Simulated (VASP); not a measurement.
Wanted: the native input for a VASP 6.6.1 run.

* Task: single point
* Functional: PBE
* Dispersion: D3(BJ)
* Potentials or basis: VASP PAW PBE potentials, release 64 (Nb_sv, N)
* Cutoff: 520 eV
* k mesh: 15 × 15 × 1
* Occupations: gaussian, width 0.1 eV
* Spin: no spin polarisation
* Dipole correction: yes
* Further INCAR settings: ALGO = Normal; EDIFF = 1e-06; NBANDS = 22; NELMDL = -8

The structure of Nb2N lies in POSCAR:

```
Nb2N
1.0
    3.0530000000      0.0000000000      0.0000000000
   -1.5265000000      2.6439755578      0.0000000000
    0.0000000000      0.0000000000     30.0000000000
Nb N
2 1
Direct
    0.3333333333      0.6666666667      0.5387166667
    0.6666666667      0.3333333333      0.4612833333
    0.0000000000      0.0000000000      0.5000000000
```

These files were run (other wordings do the same):

INCAR

```
SYSTEM = Nb2N
PREC = Accurate ; ENCUT = 520
EDIFF = 1E-6 ; ISMEAR = 0
SIGMA = 0.1 ; LREAL = .FALSE.
LASPH = .TRUE. ; NELM = 120
ALGO = Normal ; ISIF = 2
LWAVE = .FALSE. ; LCHARG = .FALSE.
LDIPOL = .TRUE. ; IDIPOL = 3
DIPOL = 0.5 0.5 0.500 ; GGA = PE
IVDW = 12 ; NBANDS = 22
GGA_COMPAT = .FALSE. ; NELMDL = -8
```

KPOINTS

```
Automatic mesh
0
G
  15 15 1
  0 0 0
```

Potentials or basis: VASP PAW PBE potentials, release 64 (Nb_sv, N).

The run is started by

```bash
$ cat potpaw_PBE.64/Nb_sv/POTCAR potpaw_PBE.64/N/POTCAR > POTCAR
$ mpirun -np 1 vasp_std > vasp.out
```

Results of the run:

```
Largest force              : 0.022 eV/Å
Band gap on the k mesh     : zero (an odd number of electrons rules out a gap without spin polarisation)
Dispersion energy per atom : -0.332 eV
```

Run time: 7.6 min on 1 thread of Intel Xeon 8259CL (shared host), peak memory 0.42 GiB.
